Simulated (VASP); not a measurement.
Write the native input for VASP 6.6.1 that does the following.

```
Task                   : single point
Functional             : PBE
Potentials or basis    : VASP PAW PBE potentials, release 64 (Ta_pv, N)
Cutoff                 : 520 eV
k mesh                 : 12 × 12 × 6, shifted
Occupations            : gaussian, width 0.1 eV
Spin                   : no spin polarisation
Dipole correction      : no
Further INCAR settings : ALGO = Fast; EDIFF = 1e-06; NBANDS = 24; ISYM = 0
```

The structure of TaN lies in POSCAR:

```
TaN
1.0
    3.0500010905      0.0000000000      0.0000000000
   -1.5250005453      2.6413784260      0.0000000000
    0.0000000000      0.0000000000      4.9400000000
Ta N
2 2
Direct
    0.3333333333      0.6666666667      0.0000000000
    0.6666666667      0.3333333333      0.5000000000
    0.3333333333      0.6666666667      0.3850000000
    0.6666666667      0.3333333333      0.8850000000
```

One way to write it, as run:

INCAR

```
PREC = Accurate
ENCUT = 520
EDIFF = 1E-6
ISMEAR = 0
SIGMA = 0.1
LREAL = F
LASPH = T
NELM = 100
ALGO = Fast
ISIF = 2
LWAVE = F
LCHARG = F
GGA = PE
NBANDS = 24
ISYM = 0
```

KPOINTS

```
Automatic mesh
0
Gamma
  12 12 6
  0.5 0.5 0.5
```

Potentials or basis: VASP PAW PBE potentials, release 64 (Ta_pv, N).

Run with:

```bash
$ cat potpaw_PBE.64/Ta_pv/POTCAR potpaw_PBE.64/N/POTCAR > POTCAR
$ mpirun -np 1 vasp_std > vasp.out
```

It gave:

```yaml
Pressure: 140.4 GPa
Largest_force: 2.326 eV/Å
Band_gap_on_the_k_mesh: zero (bands 16 and 17 overlap by 2.02 eV)
```

Caveat: the stress differs along the axes, from 123 to 149 GPa; spin-orbit coupling is left out, which moves the levels of the heavy elements; forces of over 1 eV/Å act on the atoms, so gaps and moduli don't describe the material at rest.

It took 15 min on 1 thread of Oxide Virtual Turin-like Processor, with other jobs on the host, peak memory 0.99 GiB.
